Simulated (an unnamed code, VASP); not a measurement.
One calculation of Sr, two programs

Contents of INCAR:

```
PREC = Accurate ; ENCUT = 520
EDIFF = 1E-6 ; ISMEAR = 0
SIGMA = 0.1 ; LREAL = F
LASPH = T ; NELM = 100
ALGO = Fast ; ISIF = 2
LWAVE = F ; LCHARG = T
GGA = PS ; LELF = T
LVHAR = T ; NBANDS = 17
```

KPOINTS

```
Automatic mesh
0
Gamma
  12 12 12
```

Contents of POSCAR:

```
Sr
1.0
    4.6699047934      0.0000000000      0.0000000000
    0.0000000000      4.6699047934      0.0000000000
    0.0000000000      0.0000000000      4.8100019372
Sr
2
Direct
    0.0000000000      0.0000000000      0.0000000000
    0.5000000000      0.5000000000      0.5000000000
```

Input for the unnamed code:

```yaml
crystal:
  lattice:
    - [4.6699047934, 0.0, 0.0]
    - [0.0, 4.6699047934, 0.0]
    - [0.0, 0.0, 4.8100019372]
  atoms:
    - { symbol: Sr, position: [0.0, 0.0, 0.0] }
    - { symbol: Sr, position: [0.5, 0.5, 0.5] }
basis:
  ecutwfc: 420
kpoints:
  mp_grid: { grid: [12, 12, 12] }
hamiltonian:
  xc: pbesol
scf:
  occupations: { method: gaussian, width: 0.1 }
output:
  forces: true
  stress: true
  eigenvalues: true
```

Change from the starting cell: strain along c alone, the other axes held, atoms relaxed: +3.0 %.

Alike in both runs: task single point; functional PBEsol; k mesh 12 × 12 × 12; occupations gaussian, width 0.1 eV; no spin polarisation.

|  | VASP | unnamed code |
| --- | --- | --- |
| version | VASP 6.6.1 | unnamed code |
| potentials or method | VASP PAW PBE potentials, release 64 (Sr_sv) | scalar-relativistic, plane waves, PAW |
| plane-wave cutoff (eV) | 520 | 420 |
| valence electrons in the cell | 20 | 20 |

|  | VASP | unnamed code | unnamed code less VASP |
| --- | --- | --- | --- |
| gap on the k mesh at the Fermi level (eV) | none | none | - |
| pressure (GPa) | -0.3 | -0.3 | -0.01 |
| traceless stress, the component that is largest in VASP (GPa) | -0.05 | -0.05 | +0.001 |

VASP's potentials were made for PBE, not for PBEsol. A gap of «none» marks a metal or a gap that the smearing closes. With one functional, cell and mesh, what is left measures potentials, basis and numerics.

Time and hardware:

- unnamed code: 4.5 s of wall time on 1 thread of an AMD EPYC 9R45 (Zen 5), started by `dft run input.yaml --threads 1 --pin off --max-ram 2560MiB --backend cpu --events-out ev --progress --plain --runs-dir out`.

Each run was timed once on a shared host, so it is rough. A time includes anything else that the run computed. The unnamed code was a development build.
